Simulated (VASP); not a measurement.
InAs: single point with PBE

InAs:

```
CELL_PARAMETERS angstrom
0.02475 3.08707 3.06233
3.08707 0.02475 3.06233
3.11182 3.11182 0.00000
ATOMIC_POSITIONS crystal
In 0.00132 0.00132 0.99868
As 0.24868 0.24868 0.25132
```

This cell differs from its parent crystal: strained cell.

| Property | Result |
| --- | --- |
| Program | VASP 6.6.1 |
| Task | single point |
| Functional | PBE |
| Potentials or basis | VASP PAW PBE potentials, release 64 (In_d, As) |
| Cutoff | 500 eV |
| k mesh | 10 × 10 × 10 |
| Occupations | gaussian, width 0.1 eV |
| Spin | no spin polarisation |

* Pressure: 0.8 GPa
* Band gap on the k mesh: 0.01 eV

Stress tensor (GPa, compression positive):
```
 0.67 -0.54  0.00
-0.54  0.67  0.00
 0.00  0.00  0.93
```

Levels at points of the mesh, in eV from the valence-band top:
| k point | band 5 | band 6 | band 7 | band 8 | band 9 | band 10 | band 11 | band 12 | band 13 | band 14 |
| --- | --- | --- | --- | --- | --- | --- | --- | --- | --- | --- |
| (0.00, 0.00, 0.00) | -14.21 | -11.55 | -0.50 | -0.08 | 0.00 | 0.01 | 3.79 | 3.85 | 3.94 | 7.30 |
| (0.50, 0.00, 0.00) | -14.20 | -10.22 | -5.50 | -1.01 | -0.92 | 0.75 | 4.55 | 4.62 | 6.74 | 8.76 |
| (0.50, 0.50, 0.00) | -14.19 | -9.74 | -5.61 | -2.27 | -2.12 | 1.55 | 2.01 | 8.85 | 8.86 | 8.90 |
| (0.00, 0.00, 0.50) | -14.20 | -10.26 | -5.54 | -0.91 | -0.90 | 0.88 | 4.64 | 4.66 | 6.76 | 8.71 |
| (0.50, 0.00, 0.50) | -14.19 | -9.76 | -5.65 | -2.16 | -2.15 | 1.62 | 2.04 | 8.66 | 8.89 | 8.96 |

Run time: 2.8 min on 1 thread of Intel Xeon 8259CL, with other jobs on the host, peak memory 0.29 GiB.

Caveat: the cell differs from its parent crystal (strained cell); the smearing spreads over this small gap; semilocal functionals underestimate gaps, and a narrow one can read as zero; spin-orbit coupling is left out, which moves the levels of the heavy elements.
